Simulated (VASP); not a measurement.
Here is a VASP 6.6.1 calculation.

Contents of POSCAR:

```
CuI
1.0
    0.0359689788      3.0178777659      3.0178777659
    3.0178777659      0.0359689788      3.0178777659
    3.0178777659      3.0178777659      0.0359689788
Cu I
1 1
Direct
    0.0013850036      0.0013850036      0.0013850036
    0.2486149964      0.2486149964      0.2486149964
```

File INCAR.step1:

```
SYSTEM = CuI
ALGO     = Normal         ! electronic algorithm
EDIFF    = 1E-5           ! SCF threshold, eV
ENCUT    = 520            ! plane-wave cutoff, eV
GGA      = PE             ! functional
ISIF     = 2              ! what is computed and relaxed
ISMEAR   = 0              ! smearing method
KPAR     = 2            
LASPH    = .TRUE.         ! aspherical terms in the spheres
LCHARG   = .FALSE.        ! write CHGCAR
LREAL    = .FALSE.        ! projectors in reciprocal space
LWAVE    = .TRUE.         ! write WAVECAR
NBANDS   = 16             ! bands
NELM     = 80             ! most SCF steps
PREC     = Accurate       ! precision mode
SIGMA    = 0.01           ! smearing width, eV
```

File INCAR.step2:

```
SYSTEM = CuI
ALGO     = Normal         ! electronic algorithm
EDIFF    = 1E-6           ! SCF threshold, eV
ENCUT    = 520            ! plane-wave cutoff, eV
GGA      = PE             ! functional
HFSCREEN = 0.2079         ! screening, 1/A
ISIF     = 2              ! what is computed and relaxed
ISMEAR   = 0              ! smearing method
ISTART   = 1            
KPAR     = 2            
LASPH    = .TRUE.         ! aspherical terms in the spheres
LCHARG   = .FALSE.        ! write CHGCAR
LHFCALC  = .TRUE.         ! exact exchange
LREAL    = .FALSE.        ! projectors in reciprocal space
LWAVE    = .FALSE.        ! write WAVECAR
NBANDS   = 16             ! bands
NELM     = 80             ! most SCF steps
PREC     = Accurate       ! precision mode
PRECFOCK = Normal       
SIGMA    = 0.01           ! smearing width, eV
```

File KPOINTS:

```
k-points
0
G
  6 6 6
  0 0 0
```

Potentials or basis: VASP PAW PBE potentials, release 64 (Cu, I).

Launch:

```bash
$ cat potpaw_PBE.64/Cu/POTCAR potpaw_PBE.64/I/POTCAR > POTCAR
$ cp INCAR.step1 INCAR
$ mpirun -np 2 vasp_std > vasp.out
$ cp INCAR.step2 INCAR
$ mpirun -np 2 vasp_std > vasp.out
```

Q: Estimate the band gap on the k mesh.

A: 2.63 eV.

Q: What does it give for the pressure?

A: 1.7 GPa.

Forces in eV/Å, atoms in the order of the input:
```
Cu   0.001  0.001  0.001
I   -0.001 -0.001 -0.001
```

Caveat: the cell differs from its parent crystal (epitaxial 111 strain -1.0%); the PAW data sets were made with another functional, which shifts forces and pressure a little; spin-orbit coupling is left out, which moves the levels of the heavy elements.

Run time: the HSE06 single point behind this (2 atoms in its input) took 47 min on 2 MPI ranks of Intel Xeon Platinum 8259CL (Skylake/Cascade Lake). The host was shared with other jobs, which can slow a run.
